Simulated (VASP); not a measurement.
YBe, 2 atoms in the cell. The structure is cubic, space group Fm-3m (No. 225). The conventional cell has a = 5.142 Å, b = 5.142 Å, c = 5.142 Å, α = 90.00°, β = 90.00°, γ = 90.00°. Be (site symmetry m-3m) has 6 Y at 2.57 Å within 3.4 Å. Y (site symmetry m-3m) has 6 Be at 2.57 Å within 3.4 Å. 

```yaml
Program: VASP 6.6.1
Task: relaxation of cell and atoms
Functional: PBE
Potentials_or_basis: VASP PAW PBE potentials, release 64 (Be, Y_sv)
Cutoff: 600 eV
k_mesh: 6 × 6 × 6
Occupations: gaussian, width 0.0636 eV
Spin: collinear spin, zero start
Starting_moments: "[0.0, 0.0] μB"
Dipole_correction: no
Further_INCAR_settings: ALGO = Normal; EDIFF = 1e-07; IBRION = 2; EDIFFG = -0.01; NSW = 60; ISIF = 3
```

Potentials or basis: VASP PAW PBE potentials, release 64 (Be, Y_sv).

Run with:

```console
$ cat potpaw_PBE.64/Be/POTCAR potpaw_PBE.64/Y_sv/POTCAR > POTCAR
$ mpirun -np 1 vasp_std > vasp.out
```

Hardware: 1 thread of Intel Xeon 8481C, on a shared host.

Question: How long does it take, and how much memory?

Answer: Run time: 96 s on 1 thread of Intel Xeon 8481C, with other jobs on the host, peak memory 0.21 GiB. Counts: scf iterations 55, k points 16, ion steps 5.
